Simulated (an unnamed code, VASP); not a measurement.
# Two plane-wave programs on B7C

INCAR

```
SYSTEM = B7C
  ALGO = Normal
  EDIFF = 1E-6
  EDIFFG = -0.04
  ENCUT = 600
  GGA = PE
  IBRION = 2
  ISIF = 3
  ISMEAR = 0
  LASPH = .True.
  LCHARG = .False.
  LREAL = .False.
  LWAVE = .False.
  NELM = 60
  NSW = 90
  PREC = Accurate
  SIGMA = 0.1
```

File KPOINTS:

```
k-points
0
Gamma
  6 6 6
  0 0 0
```

The input POSCAR:

```
B7C
1.0
    0.0000000000      3.1810919600      3.1810919600
    3.1810919600      0.0000000000      3.1810919600
    3.1810919600      3.1810919600      0.0000000000
B C
7 1
Direct
    0.5000000000      0.0000000000      0.0000000000
    0.0000000000      0.5000000000      0.5000000000
    0.0000000000      0.5000000000      0.0000000000
    0.5000000000      0.0000000000      0.5000000000
    0.0000000000      0.0000000000      0.5000000000
    0.5000000000      0.5000000000      0.0000000000
    0.5000000000      0.5000000000      0.5000000000
    0.0000000000      0.0000000000      0.0000000000
```

Input for the unnamed code:

```yaml
crystal:
  lattice:
    - [0.0, 3.18109196, 3.18109196]
    - [3.18109196, 0.0, 3.18109196]
    - [3.18109196, 3.18109196, 0.0]
  atoms:
    - { symbol: B, position: [0.5, 0.0, 0.0] }
    - { symbol: B, position: [0.0, 0.5, 0.5] }
    - { symbol: B, position: [0.0, 0.5, 0.0] }
    - { symbol: B, position: [0.5, 0.0, 0.5] }
    - { symbol: B, position: [0.0, 0.0, 0.5] }
    - { symbol: B, position: [0.5, 0.5, 0.0] }
    - { symbol: B, position: [0.5, 0.5, 0.5] }
    - { symbol: C, position: [0.0, 0.0, 0.0] }
basis:
  ecutwfc: 420
kpoints:
  mp_grid: { grid: [6, 6, 6] }
hamiltonian:
  xc: pbe
scf:
  occupations: { method: gaussian, width: 0.1 }
  lower_state_search: "off"
output:
  forces: true
  stress: true
  eigenvalues: true
relax:
  adjacent_minimum: "off"
  f_tol: 0.04
  max_steps: 70
  cell: { stress_tol: 0.4 }
```

Change from the starting cell: species swapped into the CePd7 type (Fm-3m, No. 225).

Alike in both runs: task relaxation of cell and atoms; functional PBE; k mesh 6 × 6 × 6; occupations gaussian, width 0.1 eV; no spin polarisation.

```csv
,VASP,unnamed code
version,VASP 6.6.1,unnamed code
potentials or method,"VASP PAW PBE potentials, release 64 (B, C), cutoff 600 eV","scalar-relativistic, plane waves, PAW"
valence electrons in the cell,25,25
```

|  | VASP | unnamed code | unnamed code less VASP |
| --- | --- | --- | --- |
| gap on the k mesh at the Fermi level, each at its own relaxed structure (eV) | none | none | - |
| relaxed volume (Å³/atom) | 5.91 | 5.90 | -0.010 |
| relaxed cell length with the largest relative difference (Å) | 4.059 | 4.057 | -0.0022 |

A gap of «none» marks a metal or a gap that the smearing closes.

Noted on VASP's run: the volume moved by over 15 %.

Time and hardware:

- unnamed code: 7.9 s of wall time on 1 thread of an Arm Neoverse V2, started by `dft run input.yaml --threads 1 --pin off --max-ram 2048MiB --backend cpu --events-out ev --progress --plain --runs-dir out`.

Each time is that of a single run on a host shared with other jobs, which can slow it. The unnamed code's time covers its whole relaxation, of 7 steps. The unnamed code was a development build. These times show the scale of the cost.
